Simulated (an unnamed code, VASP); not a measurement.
# One calculation of CoNiO2, two programs

```
Ni Co O
1.0
     2.99410    0.00000    0.00000
     0.00000    2.99410    0.00000
     0.00000    0.00000    4.19395
Ni Co O
1 1 2
Direct
  0.00000 0.00000 0.00000
  0.50000 0.50000 0.50000
  0.00000 0.00000 0.50000
  0.50000 0.50000 0.00000
```

Alike in both runs: task single point; functional PBEsol; k mesh 9 × 9 × 6; occupations fermi-dirac, width 0.05 eV; collinear spin.

|  | VASP | unnamed code |
| --- | --- | --- |
| version | VASP 6.6.1 | unnamed code |
| potentials or method | VASP PAW PBE potentials, release 64 (Ni, Co, O) | unnamed-code PAW |
| plane-wave cutoff (eV) | 520 | 420 |
| valence electrons in the cell | 31 | 47 |

|  | VASP | unnamed code | unnamed code less VASP |
| --- | --- | --- | --- |
| gap on the k mesh at the Fermi level (eV) | none | none | - |
| pressure (GPa) | -11.2 | -9.1 | +2.13 |
| traceless stress, the component that is largest in VASP (GPa) | 1.17 | 1.22 | +0.054 |
| net moment per atom (μB) | 0.96 | 1.11 | +0.149 |
| size of the moment on the site where the two differ most (μB) | 0.88 | 1.29 | +0.406 |

The net moments are unlike, so the other rows may belong to different states. VASP's potentials were made for PBE, not for PBEsol. Site moments also hang on the region over which each program counts them. A gap of «none» marks a metal or a gap that the smearing closes. VASP's potentials hold 31 valence electrons a cell and the unnamed code's 47, so a difference there can come from the potentials and not from the codes.

Run times:

- unnamed code: 16 s of wall time on 1 thread of an Intel Xeon at 2.3 GHz, started by `dft run input.yaml --threads 1 --pin off --max-ram 3584MiB --backend cpu --events-out ev --progress --plain --runs-dir out`.

Each time is that of a single run on a shared host, so it is rough. A run may also have computed things that aren't shown. The unnamed code was a development build.
